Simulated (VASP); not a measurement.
Input of a VASP 6.6.1 run:

Contents of INCAR:

```
SYSTEM = Zn2O
ALGO = Normal ; EDIFF = 1E-6
ENCUT = 520 ; GGA = PE
ISIF = 2 ; ISMEAR = -1
LASPH = .True. ; LCHARG = .False.
LREAL = .False. ; LWAVE = .False.
NBANDS = 22 ; NELM = 60
PREC = Accurate ; SIGMA = 0.06122561905347299
```

File KPOINTS:

```
k-points
0
Gamma
  34 34 34
  0 0 0
```

File POSCAR:

```
Zn2O
1.0
    0.0000000000      2.7475828351      2.7475828351
    2.7475828351      0.0000000000      2.7475828351
    2.7475828351      2.7475828351      0.0000000000
Zn O
2 1
Direct
    0.2500000000      0.2500000000      0.2500000000
    0.7500000000      0.7500000000      0.7500000000
    0.0000000000      0.0000000000      0.0000000000
```

Potentials or basis: VASP PAW PBE potentials, release 64 (Zn, O).

The run is started by

```sh
$ cat potpaw_PBE.64/Zn/POTCAR potpaw_PBE.64/O/POTCAR > POTCAR
$ mpirun -np 1 vasp_std > vasp.out
```

Task: Predict the pressure.

Result: -1.5 GPa.

Task: Predict the band gap on the k mesh.

Result: Zero (bands 15 and 16 overlap by 0.31 eV).

Caveat: semilocal functionals underestimate gaps, and a narrow one can read as zero.

The PBE single point behind this (3 atoms in its input) took 7.3 min of wall time on one MPI rank of Intel Xeon 6975P-C (Granite Rapids). The host was shared, so the time is rough.
